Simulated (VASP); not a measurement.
Runs of VASP 6.6.1 on MgSe. It takes space group Fm-3m (No. 225, cubic). Conventional cell: a = 5.467 Å, b = 5.467 Å, c = 5.467 Å, α = 90.00°, β = 90.00°, γ = 90.00°. Within 3.6 Å of Mg (site symmetry m-3m) lie 6 Se at 2.73 Å. Se (site symmetry m-3m) has 6 Mg at 2.73 Å within 3.6 Å. 

```csv
task,level,spin,cutoff (eV),gap on the mesh (eV),pressure (GPa),moment (μB)
single point,r2SCAN,off,660,(b),(a),-
single point,PBEsol,off,600,1.75,-0.7,-
single point,PBE,"non-collinear, zero start, SOC",600,-,1.3,0.00
single point,PBE,off,600,1.79,1.3,-
electric field gradients,PBE,"non-collinear, zero start, SOC",520,-,1.3,0.00
```

Alike in all rows: potentials or basis VASP PAW PBE potentials, release 64 (Mg, Se); cell as given; k mesh 10 × 10 × 10; smearing fermi-dirac 0.01 eV.

Task: Fill in the values left out.

Result: (a) -0.1; (b) 2.45.

Caveats: the PAW data sets were made with another functional, which shifts forces and pressure a little (at least some runs).

A k mesh can miss the band edges, and rows without SOC leave out spin-orbit coupling on Se.

Run times: 5 timed runs behind this (inputs of 2 atoms) took 18 s to 2.3 min of wall time each (median 71 s), on one MPI rank of Intel Xeon 8259CL. The hosts were shared, so the times are rough.
